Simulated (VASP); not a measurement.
# ZnSi10N16 (a cell with a defect) in VASP: settings compared

The runs below take ZnSi10N16 (a cell with a defect) through single point, with LDA, PBEsol.

Program: VASP 6.6.1. These are calculated values, not measurements. Logs are shortened: lines on timing, memory, paths and dates and some standing lists are left out, and cuts for length are marked.

## 1. The cell of the first run

The cell holds a defect, 27 atoms: a = 7.663 Å, b = 7.663 Å, c = 5.852 Å, α = 90.00°, β = 90.00°, γ = 120.00°.

## 2. Single point, LDA

The input, INCAR:

```
SYSTEM = ZnSi10N16
PREC = Accurate ; ENCUT = 520
EDIFF = 1E-6 ; ISMEAR = -1
SIGMA = 0.01 ; LREAL = .FALSE.
LASPH = .TRUE. ; NELM = 120
ALGO = Normal ; ISIF = 2
LWAVE = .FALSE. ; LCHARG = .FALSE.
GGA = CA ; NELECT = 136.0
NBANDS = 85 ; GGA_COMPAT = .FALSE.
```

The input, KPOINTS:

```
Automatic mesh
0
Gamma
  1 1 1
  0.25 0.25 0.25
```

The input, POSCAR:

```
ZnSi10N16
1.0
    7.6633883300      0.0000000000      0.0000000000
   -3.8316941700      6.6366889800      0.0000000000
    0.0000000000      0.0000000000      5.8522780000
Si Zn N
10 1 16
Direct
    0.2299370100      0.8329681100      0.3779934600
    0.8290320800      0.5934960000      0.1274179400
    0.1787339700      0.4103158800      0.3702404500
    0.5830591500      0.7547496600      0.3749235300
    0.7715262900      0.1744480200      0.1261543200
    0.2322308100      0.8299182600      0.8673494800
    0.8197666500      0.5853451400      0.6289279900
    0.1765759700      0.4013177000      0.8599546700
    0.5905002000      0.7658244800      0.8727692900
    0.7587070300      0.1775634000      0.6233024400
    0.4065846700      0.2353200000      0.1329691300
    0.3286735100      0.6699116200      0.3663218000
    0.6935333800      0.3415865400      0.1420651700
    0.9657350300      0.6787476100      0.3782227900
    0.2936028300      0.9480776100      0.1223394400
    0.6724309900      0.7021655000      0.1216757400
    0.3586042100      0.3505706200      0.3918723500
    0.0338566800      0.3283061000      0.1159819000
    0.7026879200      0.0231331400      0.3733557600
    0.3323939200      0.6624584300      0.8679420200
    0.6796482200      0.3394057500      0.6438086700
    0.9679874500      0.6768863500      0.8768075100
    0.2993887200      0.9548674700      0.6232963400
    0.6770764900      0.7091983100      0.6265190200
    0.3058008900      0.2806123100      0.8588560200
    0.0262332800      0.3287661300      0.6126837800
    0.7039887700      0.0277101000      0.8752187400
```

Potentials or basis: VASP PAW LDA potentials, release 64 (Si, Zn, N).

On the command line:

```
$ cat potpaw_LDA.64/Si/POTCAR potpaw_LDA.64/Zn/POTCAR potpaw_LDA.64/N/POTCAR > POTCAR
$ mpirun -np 1 vasp_std > vasp.out
```

OUTCAR:

```text
SYSTEM = ZnSi10N16
   PREC = Accurate
   ENCUT = 520
   EDIFF = 1E-6
   ISMEAR = -1
   LREAL = .FALSE.
   LASPH = .TRUE.
   NELM = 120
   ISIF = 2
   GGA = CA
   NELECT = 136.0

 ion  position               nearest neighbor table
   1  0.230  0.833  0.378-  23 1.65  15 1.68  12 1.76  14 1.76   6 2.86   6 2.99  11 3.04   4 3.05
                             2 3.05   3 3.06   7 3.11
   2  0.829  0.593  0.127-  13 1.68  14 1.73  22 1.74  16 1.77   7 2.92   7 2.94   5 3.02  11 3.02
                             1 3.05   4 3.08   6 3.09   9 3.12
   3  0.179  0.410  0.370-  17 1.66  12 1.73  26 1.74  18 1.77   8 2.87   4 2.90   8 2.99  11 3.02
                             1 3.06   5 3.07
   4  0.583  0.755  0.375-  12 1.72  24 1.75  16 1.76  19 1.78   3 2.90   9 2.91   9 2.94   1 3.05
                             2 3.08   7 3.09   5 3.15
   5  0.772  0.174  0.126-  13 1.66  18 1.75  19 1.76  27 1.76  10 2.91  10 2.94   2 3.02  11 3.06
                             3 3.07   9 3.10   8 3.11   4 3.15
   6  0.232  0.830  0.867-  23 1.65  15 1.69  22 1.76  20 1.79   1 2.86   1 2.99   9 3.02   7 3.09
                             2 3.09   8 3.09
   7  0.820  0.585  0.629-  21 1.64  22 1.76  14 1.77  24 1.77   2 2.92  10 2.92   2 2.94   9 3.08
                             6 3.09   4 3.09   1 3.11
   8  0.177  0.401  0.860-  25 1.66  20 1.74  26 1.76  18 1.77   3 2.87   3 2.99   9 3.00  11 3.09
                             6 3.09  10 3.10   5 3.11
   9  0.591  0.766  0.873-  20 1.72  24 1.73  27 1.74  16 1.75   4 2.91   4 2.94   8 3.00   6 3.02
[... 7 lines left out ...]
  14  0.966  0.679  0.378-   2 1.73   1 1.76   7 1.77
  15  0.294  0.948  0.122-   1 1.68   6 1.69  11 1.92
  16  0.672  0.702  0.122-   9 1.75   4 1.76   2 1.77
  17  0.359  0.351  0.392-   3 1.66  11 1.88
  18  0.034  0.328  0.116-   5 1.75   8 1.77   3 1.77
  19  0.703  0.023  0.373-   5 1.76   4 1.78  10 1.79
  20  0.332  0.662  0.868-   9 1.72   8 1.74   6 1.79
  21  0.680  0.339  0.644-  10 1.63   7 1.64
  22  0.968  0.677  0.877-   2 1.74   7 1.76   6 1.76
  23  0.299  0.955  0.623-   1 1.65   6 1.65
  24  0.677  0.709  0.627-   9 1.73   4 1.75   7 1.77
  25  0.306  0.281  0.859-   8 1.66  11 1.89
  26  0.026  0.329  0.613-   3 1.74   8 1.76  10 1.78
  27  0.704  0.028  0.875-   9 1.74   5 1.76  10 1.79

  LATTYP: Found a hexagonal cell.
 ALAT       =     7.6633883300
 C/A-ratio  =     0.7636671597

  Lattice vectors:

 A1 = (   7.6633883300,   0.0000000000,   0.0000000000)
 A2 = (  -3.8316941700,   6.6366889800,   0.0000000000)
 A3 = (   0.0000000000,   0.0000000000,   5.8522780000)

Analysis of symmetry for initial positions (statically):
=====================================================================
 Subroutine PRICEL returns:
 Original cell was already a primitive cell.

 Routine SETGRP: Setting up the symmetry group for a
 hexagonal supercell.

 Subroutine GETGRP returns: Found  1 space group operations
 (whereof  1 operations were pure point group operations)
 out of a pool of 24 trial point group operations.

The static configuration has the point symmetry C_1 .

Analysis of symmetry for dynamics (positions and initial velocities):
=====================================================================
 Subroutine PRICEL returns:
 Original cell was already a primitive cell.

 Routine SETGRP: Setting up the symmetry group for a
 hexagonal supercell.

 Subroutine GETGRP returns: Found  1 space group operations
 (whereof  1 operations were pure point group operations)
 out of a pool of 24 trial point group operations.

The dynamic configuration has the point symmetry C_1 .

 Subroutine INISYM returns: Found  1 space group operations
 (whereof  1 operations are pure point group operations),
 and found     1 'primitive' translations

----------------------------------------------------------------------------------------

                                     Primitive cell

  volume of cell :     297.6441

  direct lattice vectors                    reciprocal lattice vectors
     7.663388330  0.000000000  0.000000000     0.130490582  0.075338772  0.000000000
    -3.831694170  6.636688980  0.000000000     0.000000000  0.150677545  0.000000000
     0.000000000  0.000000000  5.852278000     0.000000000  0.000000000  0.170873632

  length of vectors
     7.663388330  7.663388339  5.852278000     0.150677545  0.150677545  0.170873632

  position of ions in fractional coordinates (direct lattice)
     0.229937010  0.832968110  0.377993460
     0.829032080  0.593496000  0.127417940
     0.178733970  0.410315880  0.370240450
     0.583059150  0.754749660  0.374923530
     0.771526290  0.174448020  0.126154320
     0.232230810  0.829918260  0.867349480
[... 19 lines left out ...]
     0.026233280  0.328766130  0.612683780
     0.703988770  0.027710100  0.875218740

  ion indices of the primitive-cell ions
   primitive index   ion index
                 1           1
                 2           2
                 3           3
                 4           4
                 5           5
                 6           6
[... 19 lines left out ...]
                26          26
                27          27

----------------------------------------------------------------------------------------

 KPOINTS: Automatic mesh

Automatic generation of k-mesh.
 Grid dimensions read from file:
 generate k-points for:    1    1    1

 Generating k-lattice:

  Cartesian coordinates                     Fractional coordinates (reciprocal lattice)
     0.130490582  0.075338772  0.000000000     1.000000000  0.000000000  0.000000000
     0.000000000  0.150677545  0.000000000     0.000000000  1.000000000  0.000000000
     0.000000000  0.000000000  0.170873632     0.000000000  0.000000000  1.000000000

  Length of vectors
     0.150677545  0.150677545  0.170873632

  Shift w.r.t. Gamma in fractional coordinates (k-lattice)
     0.250000000  0.250000000  0.250000000

 Subroutine IBZKPT returns following result:
 ===========================================

 Found      6 irreducible k-points:

 Following reciprocal coordinates:
            Coordinates               Weight
  0.250000  0.250000  0.250000      2.000000
 -0.250000  0.500000  0.250000      2.000000
  0.500000  0.250000  0.250000      2.000000
 -0.250000 -0.250000  0.250000      2.000000
  0.250000  0.500000  0.250000      2.000000
  0.500000 -0.250000  0.250000      2.000000
   k-points           NKPTS =      6   k-points in BZ     NKDIM =      6   number of bands    NBANDS=     85
   number of dos      NEDOS =    301   number of ions     NIONS =     27
   total plane-waves  NPLWV = 172800
   dimension x,y,z NGX =    60 NGY =   60 NGZ =   48
   dimension x,y,z NGXF=   120 NGYF=  120 NGZF=   96
   ions per type =              10   1  16
   NGX,Y,Z   is equivalent  to a cutoff of  13.02, 13.02, 13.64 a.u.
   NGXF,Y,Z  is equivalent  to a cutoff of  26.03, 26.03, 27.27 a.u.
 SYSTEM =  ZnSi10N16
   PREC   = accura    normal or accurate (medium, high low for compatibility)
   ISTART =      0    job   : 0-new  1-cont  2-samecut
   ICHARG =      2    charge: 1-file 2-atom 10-const
   ISPIN  =      1    spin polarized calculation?
   LNONCOLLINEAR =      F non collinear calculations
   LSORBIT =      F    spin-orbit coupling
   LASPH  =      T    aspherical Exc in radial PAW
   ENCUT  =  520.0 eV  38.22 Ry    6.18 a.u.  14.25 14.25 10.88*2*pi/ulx,y,z
   NELM   =    120;   NELMIN=  2; NELMDL= -5     # of ELM steps
   EDIFF  = 0.1E-05   stopping-criterion for ELM
   LREAL  =      F    real-space projection
   EDIFFG = 0.1E-04   stopping-criterion for IOM
   NSW    =      0    number of steps for IOM
   IBRION =     -1    ionic relax: 0-MD 1-quasi-New 2-CG
   NFREE  =      0    steps in history (QN), initial steepest desc. (CG)
   ISIF   =      2    stress and relaxation
   ISYM   =      2    0-nonsym 1-usesym 2-fastsym
   POTIM  = 0.5000    time-step for ionic-motion
   TEBEG  =    0.0;   TEEND  =   0.0 temperature during run
   PSTRESS=    0.0 pullay stress
   NELECT =     136.0000    total number of electrons
   NUPDOWN=      -1.0000    fix difference up-down
   EMIN   =  10.00;   EMAX   =-10.00  energy-range for DOS
   EFERMI =   0.00;   METHOD = LEGACY
   ISMEAR =    -1;   SIGMA  =   0.01  broadening in eV -4-tet -1-fermi 0-gaus
   EFERMI_NEDOS =   21; number of points for ismear=-14 and -15
   IALGO  =     38    algorithm
   IMIX   =      4    mixing-type and parameters
     AMIX     =   0.40;   BMIX     =  1.00
     AMIX_MAG =   1.60;   BMIX_MAG =  1.00
  volume/ion in A,a.u.               =      11.02        74.39
  Fermi-wavevector in a.u.,A,eV,Ry     =   1.260923  2.382800 21.632283  1.589928
  Thomas-Fermi vector in A             =   2.394409
   LORBIT       =      0    0 simple, 1 ext, 2 COOP (PROOUT), +10 PAW based schemes
   GGA     = CA    functional components
   LHFCALC =     F    Hartree Fock is set to
   AEXX    =    0.0000 exact exchange contribution
   IVDW    =     0    specifies the selected vdW correction
   LEPSILON=     F    determine dielectric tensor
   LRPA    =     F    only Hartree local field effects (RPA)
 non-spin polarized calculation
  energy-cutoff  :      520.00
  volume of cell :      297.64
 maximum number of plane-waves:      8005
 NGX is ok and might be reduce to    60
   NGX = 29   NGY = 29   NGZ = 21

 number of electron     135.9999999 magnetization

 Free energy of the ion-electron system (eV)
  ---------------------------------------------------
  ext. energy  EPLUGINS =         0.00000000
  ---------------------------------------------------
  free energy    TOTEN  =      -202.32166340 eV

  energy without entropy =     -202.32165512  energy(sigma->0) =     -202.32165926

 E-fermi :   5.8467     XC(G=0): -11.0981

 val. band max:        5.7563855523   @ k =   0.5000  -0.2500   0.2500
 cond. band min:       5.9370916846   @ k =  -0.2500  -0.2500   0.2500
 fundamental gap:      0.1807061323
 Fermi energy:         5.8466982609

 k-point     1 :       0.2500    0.2500    0.2500
  band No.  band energies     occupation
      1     -12.2664      2.00000
      2     -11.8279      2.00000
      3     -11.1934      2.00000
      4     -10.9650      2.00000
      5     -10.6046      2.00000
      6     -10.2125      2.00000
[... 487 lines left out ...]
     79      11.6649      0.00000
     80      11.7573      0.00000
 [bands above 80 left out]

------------------------ aborting loop because EDIFF is reached ----------------------------------------

  FORCE on cell =-STRESS in cart. coord.  units (eV):
  Direction    XX          YY          ZZ          XY          YZ          ZX
  --------------------------------------------------------------------------------------
  -------------------------------------------------------------------------------------
  Total       45.0725478     40.7461034     24.1991426     -3.6002774      0.3110793      0.6721651
  in kB      242.6193548    219.3306969    130.2606721    -19.3798006      1.6744972      3.6181730
  external PRESSURE =     197.4035746 kB  Pullay stress =       0.0000000 kB

 VOLUME and BASIS-vectors are now :
 -----------------------------------------------------------------------------
  energy-cutoff  :      520.00
  volume of cell :      297.64
      direct lattice vectors                 reciprocal lattice vectors
     7.663388330  0.000000000  0.000000000     0.130490582  0.075338772  0.000000000
    -3.831694170  6.636688980  0.000000000     0.000000000  0.150677545  0.000000000
     0.000000000  0.000000000  5.852278000     0.000000000  0.000000000  0.170873632

 POSITION                                       TOTAL-FORCE (eV/Angst)
 -----------------------------------------------------------------------------------
     -1.42958      5.52815      2.21212         0.067212     -0.011382      0.138224
      4.07910      3.93885      0.74569        -0.075754      0.003945     -0.018778
     -0.20250      2.72314      2.16675         0.048438      0.056947     -0.003085
      1.57624      5.00904      2.19416         0.016109     -0.125289     -0.003543
      5.24407      1.15776      0.73829         0.148472      0.092104     -0.031283
     -1.40032      5.50791      5.07597         0.006535      0.056762     -0.075414
[... 19 lines left out ...]
     -1.05870      2.18192      3.58560        -0.160825     -0.029282      0.272620
      5.28876      0.18390      5.12202        -0.078641      0.155269      0.011345
 -----------------------------------------------------------------------------------
    total drift:                                0.000673     -0.000741     -0.000809

  FREE ENERGIE OF THE ION-ELECTRON SYSTEM (eV)
  ---------------------------------------------------
  free  energy   TOTEN  =      -202.3216634038 eV

  energy  without entropy=     -202.3216551241  energy(sigma->0) =     -202.32165926
```

Wall time 7.5 min (1 thread of Intel Xeon (Emerald Rapids), shared host); peak memory 0.38 GiB.

Results:

```yaml
Free_energy: -202.3217 eV
Largest_force: 0.415 eV/Å
```

Forces in eV/Å, atoms in the order of the input:
```
Si   0.067 -0.011  0.138
Si  -0.076  0.004 -0.019
Si   0.048  0.057 -0.003
Si   0.016 -0.125 -0.004
Si   0.148  0.092 -0.031
Si   0.007  0.057 -0.075
Si  -0.089  0.096 -0.084
Si   0.086  0.002  0.005
Si  -0.001 -0.104  0.018
Si   0.148 -0.050 -0.074
Zn   0.093 -0.022 -0.025
N   -0.054 -0.053  0.138
N   -0.063  0.034 -0.252
N    0.054 -0.039 -0.014
N    0.000 -0.096  0.016
N   -0.020  0.022  0.039
N   -0.032  0.048 -0.411
N   -0.085 -0.064  0.284
N   -0.090  0.165  0.000
N   -0.040 -0.029  0.106
N    0.265  0.165 -0.264
N    0.031 -0.077 -0.012
N    0.064 -0.409  0.003
N   -0.055 -0.050  0.037
N   -0.184  0.263  0.198
N   -0.161 -0.029  0.273
N   -0.079  0.155  0.011
```

Caveat: the cell carries a net charge on a neutralising background, which shifts energy and pressure; the cell is charged against a uniform background, so pressure and absolute levels hang on convention.

(Part 1 of 2 ends here.)
